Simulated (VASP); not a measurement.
Here is a VASP 6.6.1 calculation.

INCAR

```
SYSTEM = B16CN16O
ALGO     = Normal         ! electronic algorithm
EDIFF    = 1E-6           ! SCF threshold, eV
ENCUT    = 520            ! plane-wave cutoff, eV
GGA      = PE             ! functional
GGA_COMPAT= .False.      
ISIF     = 2              ! what is computed and relaxed
ISMEAR   = -1             ! smearing method
IVDW     = 12             ! dispersion correction
LASPH    = .True.         ! aspherical terms in the spheres
LCHARG   = .True.         ! write CHGCAR
LELF     = .True.         ! ELF
LREAL    = Auto         
LVHAR    = .True.       
LWAVE    = .False.        ! write WAVECAR
NBANDS   = 92             ! bands
NELM     = 120            ! most SCF steps
NELMDL   = -8           
PREC     = Accurate       ! precision mode
SIGMA    = 0.05           ! smearing width, eV
```

Contents of KPOINTS:

```
k-points
0
Gamma
  1 1 1
  0 0 0
```

POSCAR

```
B16CN16O
1.0
   10.0400000000      0.0000000000      0.0000000000
   -5.0200000000      8.6948950000      0.0000000000
    0.0000000000      0.0000000000     13.0000000000
B N C O
16 16 1 1
Direct
    0.0041564230      0.0039104555      0.0724573077
    0.0030054723      0.2520991915      0.0733200769
   -0.0009752996      0.4980770901      0.0805489231
    0.0040840148      0.7569684280      0.0802323846
    0.2539796777      0.0041527816      0.0843788462
    0.2539727922      0.2532402059      0.0748419231
    0.2543110165      0.5015349812      0.0650816923
    0.2516679190      0.7520846428      0.0964479231
    0.5038689263      0.0028942270      0.0841801538
    0.5033835386      0.2531909816      0.0836903077
    0.5030676162      0.5036348340      0.0747582308
    0.5042952465      0.7550106125      0.0755475385
    0.7539209331      0.0036074041      0.0732739231
    0.7528552467      0.2521523262      0.0826658462
    0.7495638644      0.5024815136      0.0812386154
    0.7538762514      0.7542393554      0.0716225385
    0.1707339697      0.0874185370      0.0773337692
    0.1703645568      0.3366906673      0.0690126154
    0.1652435029      0.5843748544      0.0554853077
    0.1699730176      0.8387316926      0.0851587692
    0.4207269694      0.0870523451      0.0861813077
    0.4203912280      0.3371386313      0.0781461538
    0.4195556917      0.5870956464      0.0704344615
    0.4213011912      0.8367479998      0.0864992308
    0.6703029191      0.0864301409      0.0785700769
    0.6700661391      0.3366912424      0.0854220000
    0.6691336777      0.5873283116      0.0758408462
    0.6705602901      0.8371849229      0.0710738462
    0.9204894807      0.0865343400      0.0707422308
    0.9186402880      0.3333345601      0.0810866923
    0.9162124563      0.5874769046      0.0733840769
    0.9200239943      0.8380065544      0.0721127692
    0.1321523244      0.6175693899      0.1914603077
   -0.0311882161      0.6056855201      0.2135387692
```

Potentials or basis: VASP PAW PBE potentials, release 64 (B, N, C, O).

The run is started by

```sh
$ cat potpaw_PBE.64/B/POTCAR potpaw_PBE.64/N/POTCAR potpaw_PBE.64/C/POTCAR potpaw_PBE.64/O/POTCAR > POTCAR
$ mpirun -np 1 vasp_gam > vasp.out
```

Predict the band gap on the k mesh.

0.63 eV.

Estimate the dispersion energy per atom.

-0.080 eV.

Predict the largest force.

6.658 eV/Å.

Forces on the atoms (eV/Å):
```
B   -0.018  0.044  0.081
B    0.065  0.058 -0.005
B   -0.689 -0.065 -1.828
B   -0.063 -0.068 -0.927
B   -0.039 -0.035 -0.129
B   -0.022  0.005 -0.007
B   -0.199 -0.013  0.098
B   -0.471 -0.238  0.123
B   -0.097 -0.119  0.069
B   -0.037 -0.031  0.005
B   -0.112 -0.018  0.031
B   -0.127 -0.099  0.042
B   -0.049 -0.012  0.022
B   -0.114 -0.082  0.012
B   -0.022  0.053 -0.724
B   -0.084  0.006  0.066
N   -0.053  0.007  0.003
N   -0.016 -0.061 -0.024
N   -0.204 -0.430  0.845
N   -0.161  0.119 -0.537
N    0.000  0.007  0.027
N    0.010  0.004 -0.013
N   -0.080 -0.048 -0.021
N   -0.243 -0.156  0.173
N   -0.060 -0.040  0.035
N    0.016  0.027 -0.049
N   -0.019 -0.008  0.125
N   -0.083 -0.025 -0.004
N   -0.064  0.019  0.045
N   -0.135  0.071 -0.057
N   -0.362  0.058 -1.959
N   -0.096  0.006  0.170
C   -2.875  1.660  3.020
O    6.505 -0.596  1.288
```

Caveat: the k points lie up to 0.72 Å⁻¹ apart; there is no dipole correction, which matters where the two faces differ.

The PBE+D3(BJ) single point behind this (34 atoms in its input) took 7.1 min of wall time on one MPI rank of Intel Xeon (Emerald Rapids). The host was shared with other jobs, which can slow a run.
